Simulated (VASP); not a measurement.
Input of a VASP 6.6.1 run:

File INCAR:

```
SYSTEM = Cr
PREC     = Accurate       ! precision mode
ENCUT    = 520            ! plane-wave cutoff, eV
EDIFF    = 1E-6           ! SCF threshold, eV
ISMEAR   = -1             ! smearing method
SIGMA    = 0.05           ! smearing width, eV
LREAL    = .False.        ! projectors in reciprocal space
LASPH    = .True.         ! aspherical terms in the spheres
NELM     = 100            ! most SCF steps
ALGO     = Normal         ! electronic algorithm
ISIF     = 2              ! what is computed and relaxed
LWAVE    = .False.        ! write WAVECAR
LCHARG   = .True.         ! write CHGCAR
GGA      = PS             ! functional
LELF     = .True.         ! ELF
LVHAR    = .True.       
NBANDS   = 19             ! bands
```

The input KPOINTS:

```
Automatic mesh
0
Gamma
  11 11 6
  0 0 0
```

POSCAR

```
Cr
1.0
    2.7140000000      0.0000000000      0.0000000000
   -1.3570000000      2.3503929459      0.0000000000
    0.0000000000      0.0000000000      4.4100000000
Cr
2
Direct
    0.6666666667      0.3333333333      0.7500000000
    0.3333333333      0.6666666667      0.2500000000
```

Potentials or basis: VASP PAW PBE potentials, release 64 (Cr_pv).

The run is started by

```console
$ cat potpaw_PBE.64/Cr_pv/POTCAR > POTCAR
$ mpirun -np 1 vasp_std > vasp.out
```

Q: What does it give for the pressure?

A: -34.2 GPa.

Q: Predict the band gap on the k mesh.

A: Zero (bands 12 and 13 overlap by 0.99 eV).

Stress tensor (GPa, compression positive):
```
-37.37   0.00   0.00
  0.00 -37.37   0.00
  0.00   0.00 -27.70
```

Caveat: the stress differs along the axes, from -37 to -28 GPa; the PAW data sets were made with another functional, which shifts forces and pressure a little; the run has no spin polarisation. Spin polarisation is off, so any magnetic state and its effect on volume and gap are missing.

Time and hardware: the PBEsol single point behind this (2 atoms in its input) took 12 s of wall time on one MPI rank of Intel Xeon 6975P-C (Granite Rapids). The host was shared with other jobs.
